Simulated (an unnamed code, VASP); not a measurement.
## Two plane-wave programs on Na2I

File INCAR:

```
SYSTEM = Na2I
ALGO     = Normal         ! electronic algorithm
EDIFF    = 1E-7           ! SCF threshold, eV
EDIFFG   = -0.01          ! ionic threshold
ENCUT    = 600            ! plane-wave cutoff, eV
GGA      = PS             ! functional
IBRION   = 2              ! ionic algorithm
ISIF     = 3              ! what is computed and relaxed
ISMEAR   = 0              ! smearing method
LASPH    = .True.         ! aspherical terms in the spheres
LCHARG   = .False.        ! write CHGCAR
LREAL    = .False.        ! projectors in reciprocal space
LWAVE    = .False.        ! write WAVECAR
NELM     = 100            ! most SCF steps
NSW      = 80             ! ionic steps
PREC     = Accurate       ! precision mode
SIGMA    = 0.1            ! smearing width, eV
```

The input KPOINTS:

```
k-points
0
Gamma
  10 10 10
  0 0 0
```

The input POSCAR:

```
Na2I
1.0
    0.0000000000      3.6280726440      3.6280726440
    3.6280726440      0.0000000000      3.6280726440
    3.6280726440      3.6280726440      0.0000000000
Na I
2 1
Direct
    0.2500000000      0.2500000000      0.2500000000
    0.7500000000      0.7500000000      0.7500000000
    0.0000000000      0.0000000000      0.0000000000
```

Input for the unnamed code:

```yaml
crystal:
  lattice:
    - [0.0, 3.628072644, 3.628072644]
    - [3.628072644, 0.0, 3.628072644]
    - [3.628072644, 3.628072644, 0.0]
  atoms:
    - { symbol: Na, position: [0.25, 0.25, 0.25] }
    - { symbol: Na, position: [0.75, 0.75, 0.75] }
    - { symbol: I, position: [0.0, 0.0, 0.0] }
basis:
  ecutwfc: 420
kpoints:
  mp_grid: { grid: [10, 10, 10] }
hamiltonian:
  xc: pbesol
scf:
  occupations: { method: gaussian, width: 0.1 }
output:
  forces: true
  stress: true
  eigenvalues: true
relax:
  adjacent_minimum: "off"
  f_tol: 0.01
  max_steps: 60
  cell: { stress_tol: 0.1 }
```

Alike in both runs: task relaxation of cell and atoms; functional PBEsol; k mesh 10 × 10 × 10; occupations gaussian, width 0.1 eV; no spin polarisation.

|  | VASP | unnamed code |
| --- | --- | --- |
| version | VASP 6.6.1 | unnamed code |
| potentials or method | VASP PAW PBE potentials, release 64 (Na_pv, I), cutoff 600 eV | scalar-relativistic, plane waves, PAW |
| valence electrons in the cell | 21 | 35 |

VASP gave:

| Property | Result |
| --- | --- |
| gap on the k mesh at the Fermi level, each at its own relaxed structure (eV) | none |
| relaxed volume (Å³/atom) | 39.80 |
| relaxed length of the cell vector where the two differ most in proportion (Å) | 5.527 |

Task: What did the unnamed code give for the same quantities?

Result: gap on the k mesh at the Fermi level, each at its own relaxed structure (eV): none; relaxed volume (Å³/atom): 39.30; relaxed length of the cell vector where the two differ most in proportion (Å): 5.504.

VASP's potentials were made for PBE, not for PBEsol. A gap of «none» marks a metal or a gap that the smearing closes. VASP's potentials hold 21 valence electrons a cell and the unnamed code's 35, so a difference there can come from the potentials and not from the codes.

Neither program's run includes spin-orbit coupling. Noted on VASP's run: the volume moved by over 15 %.

Time and hardware:

- unnamed code: 36 s of wall time on 1 thread of an Arm Neoverse V1, started by `dft run input.yaml --threads 1 --pin off --max-ram 2560MiB --backend cpu --events-out ev --progress --plain --runs-dir out`.

Each time is that of a single run on a shared host, so it is rough. The unnamed code's time covers its whole relaxation, of 5 steps. The unnamed code was a development build.
